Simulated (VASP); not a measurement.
# Si5C3 (I-4m2) in VASP: single point with PBE

Aim: the single point of Si5C3 with PBE.

Program: VASP 6.6.1. These are calculated values, not measurements. Logs are shortened: lines on timing, memory, paths and dates and some standing lists are left out, and cuts for length are marked.

### Step 1. The cell of the first run

Symmetry: I-4m2, No. 119, tetragonal system. The conventional cell has a = 6.188 Å, b = 6.188 Å, c = 5.482 Å, α = 90.00°, β = 90.00°, γ = 90.00°. Si (site symmetry -4m2) has 4 Si at 2.43 Å and 4 C at 3.09 Å within 3.2 Å. Si (site symmetry 2) has 4 C at 2.20 to 2.59 Å and 5 Si at 2.43 to 2.78 Å within 2.9 Å. Within 1.8 Å of C (site symmetry 2mm) lie 1 C at 1.33 Å. Within 1.8 Å of C (site symmetry -4m2) lie 2 C at 1.33 Å.

The cell was generated, and may not be a known phase.

### Step 2. Single point, PBE

INCAR reads:

```
SYSTEM = Si5C3
PREC = Accurate
ENCUT = 600
EDIFF = 1E-6
ISMEAR = 0
SIGMA = 0.2
LREAL = .False.
LASPH = .True.
NELM = 120
ALGO = Normal
ISIF = 2
LWAVE = .False.
LCHARG = .False.
GGA = PE
NBANDS = 26
GGA_COMPAT = .False.
```

KPOINTS reads:

```
regular mesh
0
Gamma
  4 4 4
  0 0 0
```

POSCAR reads:

```
Si5C3
1.0
   -3.0940323224      3.0940323224      2.7407569558
    3.0940323224     -3.0940323224      2.7407569558
    3.0940323224      3.0940323224     -2.7407569558
Si C
5 3
Direct
    0.5000000000      0.5000000000      0.0000000000
    0.2223039883      0.2223039883      0.4446079767
    0.7776960117      0.7776960117      0.5553920233
    0.7776960117      0.2223039883      0.0000000000
    0.2223039883      0.7776960117      0.0000000000
    1.0076612263      0.5076612263      0.5000000000
    0.4923387737     -0.0076612263      0.5000000000
    0.2500000000      0.7500000000      0.5000000000
```

Potentials or basis: VASP PAW PBE potentials, release 64 (Si, C).

The run is started by

```console
$ cat potpaw_PBE.64/Si/POTCAR potpaw_PBE.64/C/POTCAR > POTCAR
$ mpirun -np 1 vasp_std > vasp.out
```

OUTCAR:

```text
SYSTEM = Si5C3
   PREC = Accurate
   ENCUT = 600
   EDIFF = 1E-6
   ISMEAR = 0
   LREAL = .False.
   LASPH = .True.
   NELM = 120
   ISIF = 2
   GGA = PE

 ion  position               nearest neighbor table
   1  0.500  0.500  0.000-   3 2.43   2 2.43   5 2.43   4 2.43
   2  0.222  0.222  0.445-   7 2.20   6 2.20   1 2.43   8 2.59   8 2.59   5 2.75   4 2.75   3 2.78
                             3 2.78
   3  0.778  0.778  0.555-   6 2.20   7 2.20   1 2.43   8 2.59   8 2.59   5 2.75   4 2.75   2 2.78
                             2 2.78
   4  0.778  0.222  0.000-   6 2.20   7 2.20   1 2.43   8 2.59   8 2.59   3 2.75   2 2.75   5 2.78
                             5 2.78
   5  0.222  0.778  0.000-   7 2.20   6 2.20   1 2.43   8 2.59   8 2.59   2 2.75   3 2.75   4 2.78
                             4 2.78
   6  0.008  0.508  0.500-   8 1.33   3 2.20   2 2.20   5 2.20   4 2.20
   7  0.492  0.992  0.500-   8 1.33   2 2.20   3 2.20   4 2.20   5 2.20
   8  0.250  0.750  0.500-   6 1.33   7 1.33   2 2.59   3 2.59   4 2.59   5 2.59   5 2.59   4 2.59
                             2 2.59   3 2.59

  LATTYP: Found a body centered tetragonal cell.
 ALAT       =     6.1880646448
 C/A-ratio  =     0.8858204021

  Lattice vectors:

 A1 = (  -3.0940323224,   3.0940323224,   2.7407569558)
 A2 = (   3.0940323224,  -3.0940323224,   2.7407569558)
 A3 = (   3.0940323224,   3.0940323224,  -2.7407569558)

Analysis of symmetry for initial positions (statically):
=====================================================================
 Subroutine PRICEL returns:
 Original cell was already a primitive cell.

 Routine SETGRP: Setting up the symmetry group for a
 body centered tetragonal supercell.

 Subroutine GETGRP returns: Found  8 space group operations
 (whereof  8 operations were pure point group operations)
 out of a pool of 16 trial point group operations.

The static configuration has the point symmetry D_2d.

Analysis of symmetry for dynamics (positions and initial velocities):
=====================================================================
 Subroutine PRICEL returns:
 Original cell was already a primitive cell.

 Routine SETGRP: Setting up the symmetry group for a
 body centered tetragonal supercell.

 Subroutine GETGRP returns: Found  8 space group operations
 (whereof  8 operations were pure point group operations)
 out of a pool of 16 trial point group operations.

The dynamic configuration has the point symmetry D_2d.

 Subroutine INISYM returns: Found  8 space group operations
 (whereof  8 operations are pure point group operations),
 and found     1 'primitive' translations

----------------------------------------------------------------------------------------

                                     Primitive cell

  volume of cell :     104.9495

  direct lattice vectors                    reciprocal lattice vectors
    -3.094032322  3.094032322  2.740756956     0.000000000  0.161601415  0.182431353
     3.094032322 -3.094032322  2.740756956     0.161601415  0.000000000  0.182431353
     3.094032322  3.094032322 -2.740756956     0.161601415  0.161601415  0.000000000

  length of vectors
     5.163121218  5.163121218  5.163121218     0.243713389  0.243713389  0.228538912

  position of ions in fractional coordinates (direct lattice)
     0.500000000  0.500000000  0.000000000
     0.222303988  0.222303988  0.444607977
     0.777696012  0.777696012  0.555392023
     0.777696012  0.222303988  0.000000000
     0.222303988  0.777696012  0.000000000
     0.007661226  0.507661226  0.500000000
     0.492338774  0.992338774  0.500000000
     0.250000000  0.750000000  0.500000000

  ion indices of the primitive-cell ions
   primitive index   ion index
                 1           1
                 2           2
                 3           3
                 4           4
                 5           5
                 6           6
                 7           7
                 8           8

----------------------------------------------------------------------------------------

 KPOINTS: regular mesh

Automatic generation of k-mesh.
 Grid dimensions read from file:
 generate k-points for:    4    4    4

 Generating k-lattice:

  Cartesian coordinates                     Fractional coordinates (reciprocal lattice)
     0.000000000  0.040400354  0.045607838     0.250000000 -0.000000000  0.000000000
     0.040400354  0.000000000  0.045607838    -0.000000000  0.250000000  0.000000000
     0.040400354  0.040400354  0.000000000     0.000000000  0.000000000  0.250000000

  Length of vectors
     0.060928347  0.060928347  0.057134728

  Shift w.r.t. Gamma in fractional coordinates (k-lattice)
     0.000000000  0.000000000  0.000000000

 Subroutine IBZKPT returns following result:
 ===========================================

 Found     13 irreducible k-points:

 Following reciprocal coordinates:
            Coordinates               Weight
  0.000000  0.000000  0.000000      1.000000
  0.250000  0.000000  0.000000      8.000000
  0.500000  0.000000  0.000000      4.000000
  0.250000  0.250000  0.000000      8.000000
  0.500000  0.250000  0.000000     16.000000
 -0.250000  0.250000  0.000000      4.000000
  0.500000  0.500000  0.000000      2.000000
  0.250000  0.250000  0.250000      2.000000
 -0.250000  0.250000  0.250000      4.000000
  0.500000  0.500000  0.250000      4.000000
 -0.250000  0.500000  0.250000      8.000000
 -0.250000 -0.250000  0.250000      2.000000
  0.500000  0.500000  0.500000      1.000000
   k-points           NKPTS =     13   k-points in BZ     NKDIM =     13   number of bands    NBANDS=     26
   number of dos      NEDOS =    301   number of ions     NIONS =      8
   total plane-waves  NPLWV =  74088
   dimension x,y,z NGX =    42 NGY =   42 NGZ =   42
   dimension x,y,z NGXF=    84 NGYF=   84 NGZF=   84
   ions per type =               5   3
   NGX,Y,Z   is equivalent  to a cutoff of  13.52, 13.52, 13.52 a.u.
   NGXF,Y,Z  is equivalent  to a cutoff of  27.05, 27.05, 27.05 a.u.
 SYSTEM =  Si5C3
   PREC   = accura    normal or accurate (medium, high low for compatibility)
   ISTART =      0    job   : 0-new  1-cont  2-samecut
   ICHARG =      2    charge: 1-file 2-atom 10-const
   ISPIN  =      1    spin polarized calculation?
   LNONCOLLINEAR =      F non collinear calculations
   LSORBIT =      F    spin-orbit coupling
   LASPH  =      T    aspherical Exc in radial PAW
   ENCUT  =  600.0 eV  44.10 Ry    6.64 a.u.  10.31 10.31 10.31*2*pi/ulx,y,z
   NELM   =    120;   NELMIN=  2; NELMDL= -5     # of ELM steps
   EDIFF  = 0.1E-05   stopping-criterion for ELM
   LREAL  =      F    real-space projection
[... 7 lines left out ...]
   TEBEG  =    0.0;   TEEND  =   0.0 temperature during run
   PSTRESS=    0.0 pullay stress
   NELECT =      32.0000    total number of electrons
   NUPDOWN=      -1.0000    fix difference up-down
   EMIN   =  10.00;   EMAX   =-10.00  energy-range for DOS
   EFERMI =   0.00;   METHOD = LEGACY
   ISMEAR =     0;   SIGMA  =   0.20  broadening in eV -4-tet -1-fermi 0-gaus
   EFERMI_NEDOS =   21; number of points for ismear=-14 and -15
   IALGO  =     38    algorithm
   IMIX   =      4    mixing-type and parameters
     AMIX     =   0.40;   BMIX     =  1.00
     AMIX_MAG =   1.60;   BMIX_MAG =  1.00
  volume/ion in A,a.u.               =      13.12        88.53
  Fermi-wavevector in a.u.,A,eV,Ry     =   1.101873  2.082237 16.519152  1.214123
  Thomas-Fermi vector in A             =   2.238307
   LORBIT       =      0    0 simple, 1 ext, 2 COOP (PROOUT), +10 PAW based schemes
   GGA     = PE    functional components
   LHFCALC =     F    Hartree Fock is set to
   AEXX    =    0.0000 exact exchange contribution
   IVDW    =     0    specifies the selected vdW correction
   LEPSILON=     F    determine dielectric tensor
   LRPA    =     F    only Hartree local field effects (RPA)
 non-spin polarized calculation
 Gauss-broadening in eV      SIGMA  =   0.20
  energy-cutoff  :      600.00
  volume of cell :      104.95
 maximum number of plane-waves:      3523
 NGX is ok and might be reduce to    42

 number of electron      32.0000000 magnetization

 Free energy of the ion-electron system (eV)
  ---------------------------------------------------
  ext. energy  EPLUGINS =         0.00000000
  ---------------------------------------------------
  free energy    TOTEN  =       -46.22518582 eV

  energy without entropy =      -46.13030172  energy(sigma->0) =      -46.17774377

 E-fermi :   7.8422     XC(G=0): -10.8136

 val. band max:        7.8219198890   @ k =   0.5000   0.2500   0.0000
 cond. band min:       7.8752269973   @ k =   0.5000   0.5000   0.2500
 fundamental gap:      0.0533071083
 Fermi energy:         7.8422175954

 k-point     1 :       0.0000    0.0000    0.0000
  band No.  band energies     occupation
      1      -9.6462      2.00000
      2      -6.0534      2.00000
      3      -3.0642      2.00000
      4      -0.4189      2.00000
      5      -0.4189      2.00000
      6       0.5746      2.00000
[... 18 lines left out ...]
     25      13.7732      0.00000
     26      13.9598      0.00000

 k-point     2 :       0.2500    0.0000    0.0000
  band No.  band energies     occupation
      1      -9.5066      2.00000
      2      -6.3129      2.00000
      3      -2.8803      2.00000
      4      -1.1575      2.00000
      5      -0.9226      2.00000
      6       0.0656      2.00000
[... 18 lines left out ...]
     25      13.7894      0.00000
[... 289 lines left out ...]
     25      12.4518      0.00000
     26      12.6312      0.00000

 k-point    13 :       0.5000    0.5000    0.5000
  band No.  band energies     occupation
      1      -9.2320      2.00000
      2      -6.4747      2.00000
      3      -2.9513      2.00000
      4      -2.9513      2.00000
      5      -1.0800      2.00000
      6      -0.2496      2.00000
[... 18 lines left out ...]
     25      12.9329      0.00000
     26      12.9329      0.00000

------------------------ aborting loop because EDIFF is reached ----------------------------------------

  FORCE on cell =-STRESS in cart. coord.  units (eV):
  Direction    XX          YY          ZZ          XY          YZ          ZX
  --------------------------------------------------------------------------------------
  -------------------------------------------------------------------------------------
  Total       -0.1045071     -0.1045071     -0.2541273      0.0000000     -0.0000000      0.0000000
  in kB       -1.5954238     -1.5954238     -3.8795533      0.0000000     -0.0000000      0.0000000
  external PRESSURE =      -2.3568003 kB  Pullay stress =       0.0000000 kB

 VOLUME and BASIS-vectors are now :
 -----------------------------------------------------------------------------
  energy-cutoff  :      600.00
  volume of cell :      104.95
      direct lattice vectors                 reciprocal lattice vectors
    -3.094032322  3.094032322  2.740756956     0.000000000  0.161601415  0.182431353
     3.094032322 -3.094032322  2.740756956     0.161601415  0.000000000  0.182431353
     3.094032322  3.094032322 -2.740756956     0.161601415  0.161601415  0.000000000

 POSITION                                       TOTAL-FORCE (eV/Angst)
 -----------------------------------------------------------------------------------
      0.00000      0.00000      2.74076         0.000000     -0.000000     -0.000000
      1.37563      1.37563     -0.00000         0.065220      0.065220      0.000000
      1.71840      1.71840      2.74076        -0.065220     -0.065220     -0.000000
     -1.71840      1.71840      2.74076         0.065220     -0.065220     -0.000000
      1.71840     -1.71840      2.74076        -0.065220      0.065220     -0.000000
      3.09403      0.00000      0.04200        -0.000000      0.000000     -0.023834
      3.09403     -0.00000      2.69876        -0.000000      0.000000      0.023834
      3.09403      0.00000      1.37038        -0.000000     -0.000000     -0.000000
 -----------------------------------------------------------------------------------
    total drift:                                0.000000     -0.000000      0.000000

  FREE ENERGIE OF THE ION-ELECTRON SYSTEM (eV)
  ---------------------------------------------------
  free  energy   TOTEN  =       -46.2251858237 eV

  energy  without entropy=      -46.1303017207  energy(sigma->0) =      -46.17774377
```

It took 52 s on 1 thread of Intel Xeon 8481C, shared host; peak memory 0.26 GiB.

What came out:

```yaml
Free_energy: -46.2252 eV
Pressure: -0.2 GPa
Largest_force: 0.092 eV/Å
Band_gap_on_the_k_mesh: zero (bands 16 and 17 overlap by 1.98 eV)
```

Forces in eV/Å, atoms in the order of the input:
```
Si   0.000  0.000  0.000
Si   0.065  0.065  0.000
Si  -0.065 -0.065  0.000
Si   0.065 -0.065  0.000
Si  -0.065  0.065  0.000
C    0.000  0.000 -0.024
C    0.000  0.000  0.024
C    0.000  0.000  0.000
```

Caveat: the k points lie up to 0.38 Å⁻¹ apart, too coarse for converged energies and pressures of a metal.

The gap in the log of VASP goes by the Fermi energy; the results here count the filled bands.